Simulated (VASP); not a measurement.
# Pt4Se8S in VASP: single point with PBE

Aim: the single point of Pt4Se8S with PBE.

All numbers are computed with VASP 6.6.1; they aren't measurements. Logs are shortened: lines on timing, memory, paths and dates and some standing lists are left out, and cuts for length are marked.

## 1. The cell of the first run

The cell holds a slab with vacuum, 13 atoms: a = 7.500 Å, b = 7.500 Å, c = 14.900 Å, α = 90.00°, β = 90.00°, γ = 120.00°.

## 2. Single point, PBE, collinear spin, zero start

Contents of INCAR:

```
PREC = Accurate ; ENCUT = 400
EDIFF = 1E-6 ; ISMEAR = 0
SIGMA = 0.02 ; LREAL = F
LASPH = T ; NELM = 200
ALGO = Normal ; ISIF = 2
LWAVE = F ; LCHARG = T
ISPIN = 2 ; MAGMOM = 0 0 0 0 0 0 0 0 0 0 0 0 0
LORBIT = 11 ; LMAXMIX = 4
GGA = PE ; LELF = T
LVHAR = T ; NBANDS = 63
GGA_COMPAT = F ; NELMDL = -8
```

Contents of KPOINTS:

```
Automatic mesh
0
Gamma
  2 2 1
```

Contents of POSCAR:

```
Pt4Se8S
1.0
    7.5000000000      0.0000000000      0.0000000000
   -3.7500000000      6.4951910000      0.0000000000
    0.0000000000      0.0000000000     14.9000000000
Pt Se S
4 8 1
Direct
    0.0010441311      0.0126093290      0.1568377852
   -0.0057211625      0.5148307417      0.1595497315
    0.4917846885      0.0124803104      0.1612015436
    0.4949002939      0.5134581878      0.1626722819
    0.3247298343      0.1771356685      0.2477613423
    0.1657596902      0.3548289804      0.0715911409
    0.3262638312      0.6789364624      0.2500708054
    0.1619953718      0.8443819435      0.0718094631
    0.8147847398      0.1963438796      0.2519508725
    0.6582840504      0.3461819676      0.0726129530
    0.8300413507      0.6778733682      0.2495767785
    0.6616182363      0.8466082060      0.0742284564
    0.7506988798      0.3238726929      0.3687946980
```

Potentials or basis: VASP PAW PBE potentials, release 64 (Pt, Se, S).

Launch:

```bash
cat potpaw_PBE.64/Pt/POTCAR potpaw_PBE.64/Se/POTCAR potpaw_PBE.64/S/POTCAR > POTCAR
mpirun -np 1 vasp_std > vasp.out
```

OUTCAR:

```text
PREC = Accurate
   ENCUT = 400
   EDIFF = 1E-6
   ISMEAR = 0
   LREAL = F
   LASPH = T
   NELM = 200
   ISIF = 2
   ISPIN = 2
   LORBIT = 11
   GGA = PE
   NELMDL = -8

 ion  position               nearest neighbor table
   1  0.001  0.013  0.157-   8 2.49   5 2.50  12 2.53   6 2.56  11 2.58   9 2.79
   2  0.994  0.515  0.160-   9 2.49   8 2.51  11 2.51   6 2.52  10 2.54   7 2.54
   3  0.492  0.012  0.161-   9 2.50   5 2.51   8 2.52  12 2.54  10 2.54   7 2.54
   4  0.495  0.513  0.163-   5 2.53   7 2.53  10 2.53   6 2.53  11 2.53  12 2.53
   5  0.325  0.177  0.248-   1 2.50   3 2.51   4 2.53
   6  0.166  0.355  0.072-   2 2.52   4 2.53   1 2.56
   7  0.326  0.679  0.250-   4 2.53   3 2.54   2 2.54
   8  0.162  0.844  0.072-   1 2.49   2 2.51   3 2.52
   9  0.815  0.196  0.252-  13 2.15   2 2.49   3 2.50   1 2.79
  10  0.658  0.346  0.073-   4 2.53   3 2.54   2 2.54
  11  0.830  0.678  0.250-   2 2.51   4 2.53   1 2.58
  12  0.662  0.847  0.074-   1 2.53   4 2.53   3 2.54
  13  0.751  0.324  0.369-   9 2.15

  LATTYP: Found a hexagonal cell.
 ALAT       =     7.5000000000
 C/A-ratio  =     1.9866666667

  Lattice vectors:

 A1 = (   7.5000000000,   0.0000000000,   0.0000000000)
 A2 = (  -3.7500000000,   6.4951910000,   0.0000000000)
 A3 = (   0.0000000000,   0.0000000000,  14.9000000000)

Analysis of symmetry for initial positions (statically):
=====================================================================
 Subroutine PRICEL returns:
 Original cell was already a primitive cell.

 Routine SETGRP: Setting up the symmetry group for a
 hexagonal supercell.

 Subroutine GETGRP returns: Found  1 space group operations
 (whereof  1 operations were pure point group operations)
 out of a pool of 24 trial point group operations.

The static configuration has the point symmetry C_1 .

Analysis of symmetry for dynamics (positions and initial velocities):
=====================================================================
 Subroutine PRICEL returns:
 Original cell was already a primitive cell.

 Routine SETGRP: Setting up the symmetry group for a
 hexagonal supercell.

 Subroutine GETGRP returns: Found  1 space group operations
 (whereof  1 operations were pure point group operations)
 out of a pool of 24 trial point group operations.

The dynamic configuration has the point symmetry C_1 .

Analysis of structural, dynamic, and magnetic symmetry:
=====================================================================
 Subroutine PRICEL returns:
 Original cell was already a primitive cell.

 Routine SETGRP: Setting up the symmetry group for a
 hexagonal supercell.

 Subroutine GETGRP returns: Found  1 space group operations
 (whereof  1 operations were pure point group operations)
 out of a pool of 24 trial point group operations.

The overall configuration has the point symmetry C_1 .

 Subroutine INISYM returns: Found  1 space group operations
 (whereof  1 operations are pure point group operations),
 and found     1 'primitive' translations

----------------------------------------------------------------------------------------

                                     Primitive cell

  volume of cell :     725.8376

  direct lattice vectors                    reciprocal lattice vectors
     7.500000000  0.000000000  0.000000000     0.133333333  0.076980030  0.000000000
    -3.750000000  6.495191000  0.000000000     0.000000000  0.153960061  0.000000000
     0.000000000  0.000000000 14.900000000     0.000000000  0.000000000  0.067114094

  length of vectors
     7.500000000  7.500000408 14.900000000     0.153960069  0.153960061  0.067114094

  position of ions in fractional coordinates (direct lattice)
     0.001044131  0.012609329  0.156837785
     0.994278837  0.514830742  0.159549732
     0.491784688  0.012480310  0.161201544
     0.494900294  0.513458188  0.162672282
     0.324729834  0.177135669  0.247761342
     0.165759690  0.354828980  0.071591141
     0.326263831  0.678936462  0.250070805
     0.161995372  0.844381943  0.071809463
     0.814784740  0.196343880  0.251950872
     0.658284050  0.346181968  0.072612953
     0.830041351  0.677873368  0.249576778
     0.661618236  0.846608206  0.074228456
     0.750698880  0.323872693  0.368794698

  ion indices of the primitive-cell ions
   primitive index   ion index
                 1           1
                 2           2
                 3           3
                 4           4
                 5           5
                 6           6
                 7           7
                 8           8
                 9           9
                10          10
                11          11
                12          12
[... 26 lines left out ...]
 Found      4 irreducible k-points:

 Following reciprocal coordinates:
            Coordinates               Weight
  0.000000  0.000000  0.000000      1.000000
  0.500000  0.000000  0.000000      1.000000
  0.000000  0.500000  0.000000      1.000000
  0.500000  0.500000  0.000000      1.000000
   k-points           NKPTS =      4   k-points in BZ     NKDIM =      4   number of bands    NBANDS=     63
   number of dos      NEDOS =    301   number of ions     NIONS =     13
   total plane-waves  NPLWV = 245000
   dimension x,y,z NGX =    50 NGY =   50 NGZ =   98
   dimension x,y,z NGXF=   100 NGYF=  100 NGZF=  196
   ions per type =               4   8   1
   NGX,Y,Z   is equivalent  to a cutoff of  11.08, 11.08, 10.93 a.u.
   NGXF,Y,Z  is equivalent  to a cutoff of  22.17, 22.17, 21.87 a.u.
 SYSTEM =  unknown system
   PREC   = accura    normal or accurate (medium, high low for compatibility)
   ISTART =      0    job   : 0-new  1-cont  2-samecut
   ICHARG =      2    charge: 1-file 2-atom 10-const
   ISPIN  =      2    spin polarized calculation?
   LNONCOLLINEAR =      F non collinear calculations
   LSORBIT =      F    spin-orbit coupling
   LASPH  =      T    aspherical Exc in radial PAW
   ENCUT  =  400.0 eV  29.40 Ry    5.42 a.u.  12.23 12.23 24.30*2*pi/ulx,y,z
   NELM   =    200;   NELMIN=  2; NELMDL= -8     # of ELM steps
   EDIFF  = 0.1E-05   stopping-criterion for ELM
   LREAL  =      F    real-space projection
   EDIFFG = 0.1E-04   stopping-criterion for IOM
   NSW    =      0    number of steps for IOM
   IBRION =     -1    ionic relax: 0-MD 1-quasi-New 2-CG
   NFREE  =      0    steps in history (QN), initial steepest desc. (CG)
   ISIF   =      2    stress and relaxation
   ISYM   =      2    0-nonsym 1-usesym 2-fastsym
   POTIM  = 0.5000    time-step for ionic-motion
   TEBEG  =    0.0;   TEEND  =   0.0 temperature during run
   PSTRESS=    0.0 pullay stress
   NELECT =      94.0000    total number of electrons
   NUPDOWN=      -1.0000    fix difference up-down
   EMIN   =  10.00;   EMAX   =-10.00  energy-range for DOS
   EFERMI =   0.00;   METHOD = LEGACY
   ISMEAR =     0;   SIGMA  =   0.02  broadening in eV -4-tet -1-fermi 0-gaus
   EFERMI_NEDOS =   21; number of points for ismear=-14 and -15
   IALGO  =     38    algorithm
   IMIX   =      4    mixing-type and parameters
     AMIX     =   0.40;   BMIX     =  1.00
     AMIX_MAG =   1.60;   BMIX_MAG =  1.00
  volume/ion in A,a.u.               =      55.83       376.78
  Fermi-wavevector in a.u.,A,eV,Ry     =   0.828268  1.565200  9.333979  0.686028
  Thomas-Fermi vector in A             =   1.940615
   LORBIT       =     11    0 simple, 1 ext, 2 COOP (PROOUT), +10 PAW based schemes
   GGA     = PE    functional components
   LHFCALC =     F    Hartree Fock is set to
   AEXX    =    0.0000 exact exchange contribution
   IVDW    =     0    specifies the selected vdW correction
   LEPSILON=     F    determine dielectric tensor
   LRPA    =     F    only Hartree local field effects (RPA)
 spin polarized calculation
 Gauss-broadening in eV      SIGMA  =   0.02
  energy-cutoff  :      400.00
  volume of cell :      725.84
 maximum number of plane-waves:     13225
 NGX is ok and might be reduce to    50
   NGX = 25   NGY = 25   NGZ = 49

 number of electron      93.9999996 magnetization       0.0000000

 number of electron      93.9999996 magnetization      -0.0000000

 Free energy of the ion-electron system (eV)
  ---------------------------------------------------
  ext. energy  EPLUGINS =         0.00000000
  ---------------------------------------------------
  free energy    TOTEN  =       -59.86566436 eV

  energy without entropy =      -59.86566436  energy(sigma->0) =      -59.86566436

 E-fermi :  -1.5298     XC(G=0):  -4.7437

 val. band max:       -1.6620839276   @ k =   0.5000   0.5000   0.0000
 cond. band min:      -0.9979987264   @ k =   0.5000   0.0000   0.0000
 fundamental gap:      0.6640852013
 Fermi energy:        -1.5297729435

 spin component 1

 k-point     1 :       0.0000    0.0000    0.0000
  band No.  band energies     occupation
      1     -16.4337      1.00000
      2     -15.4050      1.00000
      3     -14.5202      1.00000
      4     -14.3479      1.00000
      5     -14.3156      1.00000
      6     -14.1527      1.00000
[... 237 lines left out ...]
     58       3.7927      0.00000
     59       4.0457      0.00000
 Fermi energy:        -1.5297729435

 spin component 2

 k-point     1 :       0.0000    0.0000    0.0000
  band No.  band energies     occupation
      1     -16.4337      1.00000
      2     -15.4050      1.00000
      3     -14.5202      1.00000
      4     -14.3479      1.00000
      5     -14.3156      1.00000
      6     -14.1527      1.00000
[... 237 lines left out ...]
     58       3.7927      0.00000
     59       4.0457      0.00000
 [bands above 59 left out]

------------------------ aborting loop because EDIFF is reached ----------------------------------------

  FORCE on cell =-STRESS in cart. coord.  units (eV):
  Direction    XX          YY          ZZ          XY          YZ          ZX
  --------------------------------------------------------------------------------------
  -------------------------------------------------------------------------------------
  Total        1.7022077      1.0931487     -0.1809627      0.0374860     -0.6845064      0.6400593
  in kB        3.7573676      2.4129614     -0.3994479      0.0827447     -1.5109449      1.4128347
  external PRESSURE =       1.9236270 kB  Pullay stress =       0.0000000 kB

 VOLUME and BASIS-vectors are now :
 -----------------------------------------------------------------------------
  energy-cutoff  :      400.00
  volume of cell :      725.84
      direct lattice vectors                 reciprocal lattice vectors
     7.500000000  0.000000000  0.000000000     0.133333333  0.076980030  0.000000000
    -3.750000000  6.495191000  0.000000000     0.000000000  0.153960061  0.000000000
     0.000000000  0.000000000 14.900000000     0.000000000  0.000000000  0.067114094

 POSITION                                       TOTAL-FORCE (eV/Angst)
 -----------------------------------------------------------------------------------
     -0.03945      0.08190      2.33688        -0.060015     -0.042495      0.210749
      5.52648      3.34392      2.37729        -0.001818      0.028035     -0.045492
      3.64158      0.08106      2.40190        -0.017511      0.016973     -0.031427
      1.78628      3.33501      2.42382        -0.002910      0.017011     -0.021414
      1.77122      1.15053      3.69164         0.061587      0.050349      0.057316
     -0.08741      2.30468      1.06671         0.020905     -0.067575      0.010914
     -0.09903      4.40982      3.72606        -0.012740      0.010412     -0.027053
     -1.95147      5.48442      1.06996        -0.079733      0.080636      0.012190
      5.37460      1.27529      3.75407        -0.037444      0.041973     -0.051713
      3.63895      2.24852      1.08193        -0.001532      0.024146     -0.023676
      3.68328      4.40292      3.71869         0.009379      0.155171     -0.141204
      1.78736      5.49888      1.10600        -0.035230      0.000778     -0.001630
      4.41572      2.10362      5.49504         0.157061     -0.315413      0.052440
 -----------------------------------------------------------------------------------
    total drift:                                0.000145      0.000423      0.000048

  FREE ENERGIE OF THE ION-ELECTRON SYSTEM (eV)
  ---------------------------------------------------
  free  energy   TOTEN  =       -59.8656643611 eV

  energy  without entropy=      -59.8656643611  energy(sigma->0) =      -59.86566436

 total charge

# of ion       s       p       d       tot
------------------------------------------
    1        0.661   0.594   8.035   9.289
    2        0.679   0.695   7.997   9.372
    3        0.676   0.687   7.994   9.357
    4        0.668   0.683   7.979   9.330
    5        1.485   2.224   0.062   3.770
    6        1.476   2.243   0.053   3.772
    7        1.478   2.236   0.053   3.767
    8        1.482   2.213   0.063   3.757
    9        1.461   2.230   0.113   3.804
   10        1.477   2.242   0.054   3.772
   11        1.494   2.193   0.061   3.748
   12        1.475   2.248   0.055   3.778
   13        1.378   2.247   0.000   3.626
--------------------------------------------------
tot         15.891  22.733  32.518  71.142

 magnetization (x)

# of ion       s       p       d       tot
------------------------------------------
    1       -0.000  -0.000  -0.000  -0.000
    2       -0.000  -0.000  -0.000  -0.000
    3        0.000   0.000   0.000   0.000
    4       -0.000  -0.000  -0.000  -0.000
    5        0.000   0.000  -0.000   0.000
    6        0.000   0.000  -0.000   0.000
    7        0.000   0.000  -0.000   0.000
    8        0.000  -0.000  -0.000   0.000
    9       -0.000  -0.000   0.000  -0.000
   10       -0.000  -0.000   0.000  -0.000
   11       -0.000  -0.000  -0.000  -0.000
   12       -0.000   0.000  -0.000   0.000
   13       -0.000   0.000   0.000   0.000
--------------------------------------------------
tot         -0.000   0.000  -0.000   0.000
```

Run time: 11 min. Hardware: 1 thread of Oxide Virtual Turin-like, shared host; peak memory 0.75 GiB.

What came out:

```yaml
Free_energy: -59.8657 eV
Largest_force: 0.356 eV/Å
Band_gap_on_the_k_mesh: 0.66 eV (least direct gap 0.75 eV)
Net_moment: 0.00 μB per cell
Valence_electrons_inside_the_program's_atomic_spheres: Pt 9.29, 9.37, 9.36, 9.33; Se 3.77, 3.76, 3.80, 3.75, 3.78 (each value once); S 3.63
```

Forces on the atoms (eV/Å):
```
Pt  -0.060 -0.042  0.211
Pt  -0.002  0.028 -0.045
Pt  -0.018  0.017 -0.031
Pt  -0.003  0.017 -0.021
Se   0.062  0.050  0.057
Se   0.021 -0.068  0.011
Se  -0.013  0.010 -0.027
Se  -0.080  0.081  0.012
Se  -0.037  0.042 -0.052
Se  -0.002  0.024 -0.024
Se   0.009  0.155 -0.141
Se  -0.035  0.001 -0.002
S    0.157 -0.315  0.052
```

Levels at points of the mesh, in eV from the valence-band top:
Spin up:
```csv
k point,band 44,band 45,band 46,band 47,band 48,band 49,band 50,band 51
"(0.00, 0.00, 0.00)",-0.60,-0.36,-0.17,-0.11,0.88,2.16,2.28,2.30
"(0.50, 0.00, 0.00)",-0.49,-0.35,-0.19,-0.17,0.66,1.23,1.36,1.53
"(0.00, 0.50, 0.00)",-0.54,-0.42,-0.31,-0.02,0.80,1.27,1.36,1.50
"(0.50, 0.50, 0.00)",-0.45,-0.42,-0.17,0.00,0.75,1.28,1.37,1.43
```
Spin down:
| k point | band 43 | band 44 | band 45 | band 46 | band 47 | band 48 | band 49 | band 50 | band 51 | band 52 |
| --- | --- | --- | --- | --- | --- | --- | --- | --- | --- | --- |
| (0.00, 0.00, 0.00) | -0.90 | -0.60 | -0.36 | -0.17 | -0.11 | 0.88 | 2.16 | 2.28 | 2.30 | 2.44 |
| (0.50, 0.00, 0.00) | -0.60 | -0.49 | -0.35 | -0.19 | -0.17 | 0.66 | 1.23 | 1.36 | 1.53 | 1.94 |
| (0.00, 0.50, 0.00) | -0.60 | -0.54 | -0.42 | -0.31 | -0.02 | 0.80 | 1.27 | 1.36 | 1.50 | 1.94 |
| (0.50, 0.50, 0.00) | -0.62 | -0.45 | -0.42 | -0.17 | 0.00 | 0.75 | 1.28 | 1.37 | 1.43 | 2.04 |

Caveat: the k points lie up to 0.48 Å⁻¹ apart; there is no dipole correction, which matters where the two faces differ; spin-orbit coupling is left out, which moves the levels of the heavy elements.
